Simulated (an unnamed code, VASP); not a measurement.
Two plane-wave programs on HfO2

POSCAR

```
HfO2
1.0
    3.4649745536      0.0000000000      0.0000000000
    0.0000000000      3.4649745536      0.0000000000
    0.0000000000      0.0000000000      5.5439810022
Hf O
2 4
Direct
    0.5000000000      0.5000000000      0.5000000000
    0.0000000000      0.0000000000      0.0000000000
    0.0000000000      0.5000000000      0.6961635346
    0.5000000000      0.0000000000      0.8038364654
    0.5000000000      0.0000000000      0.3038364654
    0.0000000000      0.5000000000      0.1961635346
```

File INCAR.step1:

```
PREC = Accurate
ENCUT = 520
ISMEAR = 0
SIGMA = 0.05
LREAL = False
LASPH = True
NELM = 100
NBANDS = 31
GGA = PE
ALGO = Normal
EDIFF = 1E-4
LWAVE = True
LCHARG = False
```

File INCAR.step2:

```
PREC = Accurate
ENCUT = 520
EDIFF = 1E-7
ISMEAR = 0
SIGMA = 0.05
LREAL = False
LASPH = True
NELM = 100
ALGO = Normal
ISIF = 2
LWAVE = False
LCHARG = False
METAGGA = R2SCAN
LMIXTAU = True
NBANDS = 31
ISTART = 1
```

The input KPOINTS:

```
regular mesh
0
Gamma
  8 8 6
```

Input for the unnamed code:

```yaml
crystal:
  lattice:
    - [3.4649745536, 0.0, 0.0]
    - [0.0, 3.4649745536, 0.0]
    - [0.0, 0.0, 5.5439810022]
  atoms:
    - { symbol: Hf, position: [0.5, 0.5, 0.5] }
    - { symbol: Hf, position: [0.0, 0.0, 0.0] }
    - { symbol: O, position: [0.0, 0.5, 0.6961635346] }
    - { symbol: O, position: [0.5, 0.0, 0.8038364654] }
    - { symbol: O, position: [0.5, 0.0, 0.3038364654] }
    - { symbol: O, position: [0.0, 0.5, 0.1961635346] }
basis:
  ecutwfc: 500
kpoints:
  mp_grid: { grid: [8, 8, 6] }
hamiltonian:
  xc: r2scan
scf:
  occupations: { method: gaussian, width: 0.05 }
output:
  forces: true
  stress: true
  eigenvalues: true
```

Alike in both runs: task single point; functional r2SCAN; k mesh 8 × 8 × 6; occupations gaussian, width 0.05 eV; no spin polarisation.

|  | VASP | unnamed code |
| --- | --- | --- |
| version | VASP 6.6.1 | unnamed code |
| potentials or method | VASP PAW PBE potentials, release 64 (Hf_pv, O) | scalar-relativistic, plane waves, PAW |
| plane-wave cutoff (eV) | 520 | 500 |
| valence electrons in the cell | 44 | 76 |

```csv
,VASP,unnamed code,unnamed code less VASP
gap on the k mesh at the Fermi level (eV),4.96,4.98,+0.019
least direct gap on the mesh (eV),5.00,5.03,+0.027
pressure (GPa),-1.1,2.3,+3.47
"traceless stress, the component that is largest in VASP (GPa)",-22.16,-21.89,+0.274
rms of the force components (eV/Å),0.277,0.240,-0.0366
```

VASP's potentials were made for PBE, not for r2SCAN. Atom by atom the forces differ by 0.037 eV/Å (rms over components). VASP's potentials hold 44 valence electrons a cell and the unnamed code's 76, so a difference there can come from the potentials and not from the codes.

Neither program's run includes spin-orbit coupling.

How long it took:

- unnamed code: 37 s of wall time on 1 thread of an Intel Xeon at 2.5 GHz (Skylake/Cascade Lake), started by `dft run input.yaml --threads 1 --pin off --max-ram 2560MiB --backend cpu --events-out ev --progress --plain --runs-dir out`.

Each time is that of a single run on a shared host, so it is rough. A run may also have computed things that aren't shown. The unnamed code was a development build. These times show the scale of the cost.
